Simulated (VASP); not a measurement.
# AlNi (rocksalt type) (Fm-3m) in VASP: further runs

AlNi (rocksalt type) is run at these levels: LDA; tasks: single point.

Everything below comes from runs of VASP 6.6.1. Logs are shortened: lines on timing, memory, paths and dates and some standing lists are left out, and cuts for length are marked.

### 1 The cell of the first run

It takes space group Fm-3m (No. 225, cubic). Conventional cell: a = 4.409 Å, b = 4.409 Å, c = 4.409 Å, α = 90.00°, β = 90.00°, γ = 90.00°. Within 2.9 Å of Ni (site symmetry m-3m) lie 6 Al at 2.20 Å. Within 2.9 Å of Al (site symmetry m-3m) lie 6 Ni at 2.20 Å.

### 2 Single point, LDA (10.71 Å³/atom)

Input file INCAR:

```
SYSTEM = AlNi
PREC     = Accurate       ! precision mode
ENCUT    = 600            ! plane-wave cutoff, eV
EDIFF    = 1E-6           ! SCF threshold, eV
ISMEAR   = -1             ! smearing method
SIGMA    = 0.1            ! smearing width, eV
LREAL    = .False.        ! projectors in reciprocal space
LASPH    = .True.         ! aspherical terms in the spheres
NELM     = 120            ! most SCF steps
ALGO     = Normal         ! electronic algorithm
ISIF     = 2              ! what is computed and relaxed
LWAVE    = .False.        ! write WAVECAR
LCHARG   = .False.        ! write CHGCAR
GGA      = CA             ! functional
NBANDS   = 14             ! bands
GGA_COMPAT= .False.
```

Input file KPOINTS:

```
Automatic mesh
0
Gamma
  15 15 15
  0 0 0
```

Input file POSCAR:

```
AlNi
1.0
    0.0000000000      2.2044340671      2.2044340671
    2.2044340671      0.0000000000      2.2044340671
    2.2044340671      2.2044340671      0.0000000000
Ni Al
1 1
Direct
    0.0000000000      0.0000000000      0.0000000000
    0.5000000000      0.5000000000      0.5000000000
```

Potentials or basis: VASP PAW LDA potentials, release 64 (Ni, Al).

Command:

```
$ cat potpaw_LDA.64/Ni/POTCAR potpaw_LDA.64/Al/POTCAR > POTCAR
$ mpirun -np 1 vasp_std > vasp.out
```

OUTCAR:

```text
SYSTEM = AlNi
   PREC = Accurate
   ENCUT = 600
   EDIFF = 1E-6
   ISMEAR = -1
   LREAL = .False.
   LASPH = .True.
   NELM = 120
   ISIF = 2
   GGA = CA

 ion  position               nearest neighbor table
   1  0.000  0.000  0.000-   2 2.20   2 2.20   2 2.20   2 2.20   2 2.20   2 2.20
   2  0.500  0.500  0.500-   1 2.20   1 2.20   1 2.20   1 2.20   1 2.20   1 2.20

  LATTYP: Found a face centered cubic cell.
 ALAT       =     4.4088681342

  Lattice vectors:

 A1 = (   0.0000000000,   2.2044340671,   2.2044340671)
 A2 = (   2.2044340671,   0.0000000000,   2.2044340671)
 A3 = (   2.2044340671,   2.2044340671,   0.0000000000)

Analysis of symmetry for initial positions (statically):
=====================================================================
 Subroutine PRICEL returns:
 Original cell was already a primitive cell.

 Routine SETGRP: Setting up the symmetry group for a
 face centered cubic supercell.

 Subroutine GETGRP returns: Found 48 space group operations
 (whereof 48 operations were pure point group operations)
 out of a pool of 48 trial point group operations.

The static configuration has the point symmetry O_h .

Analysis of symmetry for dynamics (positions and initial velocities):
=====================================================================
 Subroutine PRICEL returns:
 Original cell was already a primitive cell.

 Routine SETGRP: Setting up the symmetry group for a
 face centered cubic supercell.

 Subroutine GETGRP returns: Found 48 space group operations
 (whereof 48 operations were pure point group operations)
 out of a pool of 48 trial point group operations.

The dynamic configuration has the point symmetry O_h .

 Subroutine INISYM returns: Found 48 space group operations
 (whereof 48 operations are pure point group operations),
 and found     1 'primitive' translations

----------------------------------------------------------------------------------------

                                     Primitive cell

  volume of cell :      21.4250

  direct lattice vectors                    reciprocal lattice vectors
     0.000000000  2.204434067  2.204434067    -0.226815584  0.226815584  0.226815584
     2.204434067  0.000000000  2.204434067     0.226815584 -0.226815584  0.226815584
     2.204434067  2.204434067  0.000000000     0.226815584  0.226815584 -0.226815584

  length of vectors
[... 91 lines left out ...]
   TEBEG  =    0.0;   TEEND  =   0.0 temperature during run
   PSTRESS=    0.0 pullay stress
   NELECT =      13.0000    total number of electrons
   NUPDOWN=      -1.0000    fix difference up-down
   EMIN   =  10.00;   EMAX   =-10.00  energy-range for DOS
   EFERMI =   0.00;   METHOD = LEGACY
   ISMEAR =    -1;   SIGMA  =   0.10  broadening in eV -4-tet -1-fermi 0-gaus
   EFERMI_NEDOS =   21; number of points for ismear=-14 and -15
   IALGO  =     38    algorithm
   IMIX   =      4    mixing-type and parameters
     AMIX     =   0.40;   BMIX     =  1.00
     AMIX_MAG =   1.60;   BMIX_MAG =  1.00
  volume/ion in A,a.u.               =      10.71        72.29
  Fermi-wavevector in a.u.,A,eV,Ry     =   1.385954  2.619073 26.135005  1.920869
  Thomas-Fermi vector in A             =   2.510316
   LORBIT       =      0    0 simple, 1 ext, 2 COOP (PROOUT), +10 PAW based schemes
   GGA     = CA    functional components
   LHFCALC =     F    Hartree Fock is set to
   AEXX    =    0.0000 exact exchange contribution
   IVDW    =     0    specifies the selected vdW correction
   LEPSILON=     F    determine dielectric tensor
   LRPA    =     F    only Hartree local field effects (RPA)
 non-spin polarized calculation
  energy-cutoff  :      600.00
  volume of cell :       21.43
 maximum number of plane-waves:       728
 NGX is ok and might be reduce to    28

 number of electron      12.9999999 magnetization

 Free energy of the ion-electron system (eV)
  ---------------------------------------------------
  ext. energy  EPLUGINS =         0.00000000
  ---------------------------------------------------
  free energy    TOTEN  =       -10.22223925 eV

  energy without entropy =      -10.20328027  energy(sigma->0) =      -10.21275976

 E-fermi :  11.3940     XC(G=0): -12.7621

 val. band max:       11.3690098859   @ k =   0.4667   0.2000   0.0667
 cond. band min:      11.4736942513   @ k =   0.4667   0.2667   0.0000
 fundamental gap:      0.1046843655
 Fermi energy:        11.3939875311

 k-point     1 :       0.0000    0.0000    0.0000
  band No.  band energies     occupation
      1      -0.5233      2.00000
      2       8.1731      2.00000
      3       8.1731      2.00000
      4       8.1731      2.00000
      5       8.3236      2.00000
      6       8.3236      2.00000
      7      19.9497      0.00000
      8      19.9497      0.00000
      9      19.9497      0.00000
     10      23.2812      0.00000
     11      23.2812      0.00000
     12      23.2812      0.00000
     13      23.7356      0.00000
     14      28.7268      0.00000
[... 377 lines left out ...]
      1       0.4155      2.00000
      2       7.8232      2.00000
      3       7.9815      2.00000
      4       8.2921      2.00000
      5       8.4154      2.00000
      6       8.5276      2.00000
      7      16.7498      0.00000
      8      17.5717      0.00000
      9      19.8456      0.00000
     10      20.9588      0.00000
     11      21.6513      0.00000
     12      25.5039      0.00000
     13      25.7775      0.00000
     14      28.5565      0.00000

 [... further k-points ...]

------------------------ aborting loop because EDIFF is reached ----------------------------------------

  FORCE on cell =-STRESS in cart. coord.  units (eV):
  Direction    XX          YY          ZZ          XY          YZ          ZX
  --------------------------------------------------------------------------------------
  -------------------------------------------------------------------------------------
  Total        6.2549558      6.2549558      6.2549558      0.0000000     -0.0000000     -0.0000000
  in kB      467.7496684    467.7496684    467.7496684      0.0000000     -0.0000000     -0.0000000
  external PRESSURE =     467.7496684 kB  Pullay stress =       0.0000000 kB

 VOLUME and BASIS-vectors are now :
 -----------------------------------------------------------------------------
  energy-cutoff  :      600.00
  volume of cell :       21.43
      direct lattice vectors                 reciprocal lattice vectors
     0.000000000  2.204434067  2.204434067    -0.226815584  0.226815584  0.226815584
     2.204434067  0.000000000  2.204434067     0.226815584 -0.226815584  0.226815584
     2.204434067  2.204434067  0.000000000     0.226815584  0.226815584 -0.226815584

 POSITION                                       TOTAL-FORCE (eV/Angst)
 -----------------------------------------------------------------------------------
      0.00000      0.00000      0.00000         0.000000     -0.000000     -0.000000
      2.20443      2.20443      2.20443        -0.000000      0.000000      0.000000
 -----------------------------------------------------------------------------------
    total drift:                               -0.000000     -0.000000      0.000000

  FREE ENERGIE OF THE ION-ELECTRON SYSTEM (eV)
  ---------------------------------------------------
  free  energy   TOTEN  =       -10.2222392517 eV

  energy  without entropy=      -10.2032802699  energy(sigma->0) =      -10.21275976
```

stdout:

```text
POSCAR found type information on POSCAR NiAl
 POSCAR found :  2 types and       2 ions
 scaLAPACK will be used
 LDA part: xc-table for (Slater(with rela. corr.)+CA(PZ))
 , standard interpolation
 POSCAR, INCAR and KPOINTS ok, starting setup
 FFT: planning ... GRIDC
 FFT: planning ... GRID_SOFT
 FFT: planning ... GRID
 WAVECAR not read
 entering main loop
```

Run time: 45 s. Hardware: 1 thread of Intel Xeon 8481C, shared host; peak memory 0.17 GiB.

Results:

* Free energy: -10.2222 eV
* Pressure: 46.8 GPa
* Band gap on the k mesh: zero (an odd number of electrons rules out a gap without spin polarisation)

Levels at points of the mesh, in eV from the Fermi level:
| k point | band 4 | band 5 | band 6 | band 7 | band 8 | band 9 |
| --- | --- | --- | --- | --- | --- | --- |
| (0.00, 0.00, 0.00) | -3.22 | -3.07 | -3.07 | 8.56 | 8.56 | 8.56 |

Caveat: the cell stands under pressure.

### 3 Single point, LDA (13.39 Å³/atom)

This run uses another cell than the first one, of 13.39 Å³/atom.

Input file INCAR:

```
PREC = Accurate
ENCUT = 600
EDIFF = 1E-6
ISMEAR = -1
SIGMA = 0.1
LREAL = F
LASPH = T
NELM = 120
ALGO = Normal
ISIF = 2
LWAVE = F
LCHARG = F
GGA = CA
NBANDS = 14
GGA_COMPAT = F
```

Input file KPOINTS:

```
Automatic mesh
0
Gamma
  15 15 15
```

Input file POSCAR:

```
AlNi
1.0
    0.0000000000      2.3746546130      2.3746546130
    2.3746546130      0.0000000000      2.3746546130
    2.3746546130      2.3746546130      0.0000000000
Ni Al
1 1
Direct
    0.0000000000      0.0000000000      0.0000000000
    0.5000000000      0.5000000000      0.5000000000
```

Potentials or basis: VASP PAW LDA potentials, release 64 (Ni, Al).

Command:

```
$ cat potpaw_LDA.64/Ni/POTCAR potpaw_LDA.64/Al/POTCAR > POTCAR
$ mpirun -np 1 vasp_std > vasp.out
```

It took 43 s on 1 thread of Intel Xeon 8481C, shared host; peak memory 0.18 GiB.

It converged, with:

- Free energy: -10.8716 eV
- Pressure: 0.1 GPa
- Band gap on the k mesh: zero (an odd number of electrons rules out a gap without spin polarisation)

Levels at points of the mesh, in eV from the Fermi level:
```tsv
k point	band 3	band 4	band 5	band 6	band 7	band 8	band 9	band 10
(0.00, 0.00, 0.00)	-2.26	-2.26	-2.21	-2.21	7.04	7.04	7.04	10.86
```

Spin polarisation is off, so any magnetic state and its effect on volume and gap are missing.

The gap in the log of VASP goes by the Fermi energy; the results here count the filled bands.